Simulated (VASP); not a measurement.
Input of a VASP 6.6.1 run:

The input INCAR:

```
PREC = Accurate
ENCUT = 520
EDIFF = 1E-6
ISMEAR = 0
SIGMA = 0.1
LREAL = False
LASPH = True
NELM = 100
ALGO = Normal
ISIF = 2
LWAVE = False
LCHARG = True
GGA = PS
LELF = True
LVHAR = True
NBANDS = 13
```

Contents of KPOINTS:

```
regular mesh
0
Gamma
  9 9 9
```

POSCAR

```
Li2O
1.0
    1.5378314513      0.8878674023      4.5744723522
   -1.5378314513      0.8878674023      4.5744723522
    0.0000000000     -1.7757348047      4.5744723522
Li O
2 1
Direct
    0.2560000000      0.2560000000      0.2560000000
    0.7440000000      0.7440000000      0.7440000000
    0.0000000000      0.0000000000      0.0000000000
```

Potentials or basis: VASP PAW PBE potentials, release 64 (Li_sv, O).

Launch:

```bash
$ cat potpaw_PBE.64/Li_sv/POTCAR potpaw_PBE.64/O/POTCAR > POTCAR
$ mpirun -np 1 vasp_std > vasp.out
```

(1) What does it give for the largest force?

(2) Estimate the band gap on the k mesh.

Results:

(1) 2.156 eV/Å.

(2) zero (band 6 reaches 0.74 eV, above the bottom of band 7 at 0.65 eV).

Caveat: the cell differs from its parent crystal (Cs replaced by Li, lengths x 0.749, strained); the PAW data sets were made with another functional, which shifts forces and pressure a little.

Cost: the PBEsol single point behind this (3 atoms in its input) took 77 s on one MPI rank of AMD EPYC 7R43 (Zen 3). The host was shared, so the time is rough.
